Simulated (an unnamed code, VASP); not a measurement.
**MnS: VASP beside the unnamed code**

```
Mn S
1.0
     0.00000    2.60450    2.60450
     2.60450    0.00000    2.60450
     2.60450    2.60450    0.00000
Mn S
1 1
Direct
  0.00000 0.00000 0.00000
  0.50000 0.50000 0.50000
```

Alike in both runs: functional HF; k mesh 5 × 5 × 5; occupations fermi-dirac, width 0.05 eV; collinear spin.

```csv
,VASP,unnamed code
version,VASP 6.6.1,unnamed code
potentials or method,"VASP PAW PBE potentials, release 64 (Mn_pv, S)",unnamed-code PAW
plane-wave cutoff (eV),520,420
valence electrons in the cell,19,21
task,single point,band structure
```

The unnamed code gave:

| Property | Result |
| --- | --- |
| gap on the k mesh at the Fermi level (eV) | 9.39 |
| least direct gap on the mesh (eV) | 11.23 |
| pressure (GPa) | 14.9 |
| net moment per atom (μB) | 2.50 |
| size of the moment on the site where the two differ most (μB) | 4.70 |

Q: Estimate VASP's values.

A: gap on the k mesh at the Fermi level (eV): 9.44; least direct gap on the mesh (eV): 11.29; pressure (GPa): 14.7; net moment per atom (μB): 2.50; size of the moment on the site where the two differ most (μB): 4.73.

VASP's potentials were made for PBE, not for HF. Site moments also hang on the region over which each program counts them. VASP's potentials hold 19 valence electrons a cell and the unnamed code's 21, so a difference there can come from the potentials and not from the codes.

Noted on the unnamed code's run: the magnetic or orbital state may not be the lowest; the k mesh misses the band edges, so the gap on the mesh is wider than the one along the path.

Run times:

- unnamed code: 143 s of wall time on 2 threads of an Intel Xeon Platinum 8559C (Emerald Rapids), started by `dft run input.yaml --threads 2 --pin off --max-ram 5632MiB --backend cpu --events-out ev --progress --plain --runs-dir out`.

Each time is that of a single run on a shared host, so it is rough. A time includes anything else that the run computed. The unnamed code was a development build.
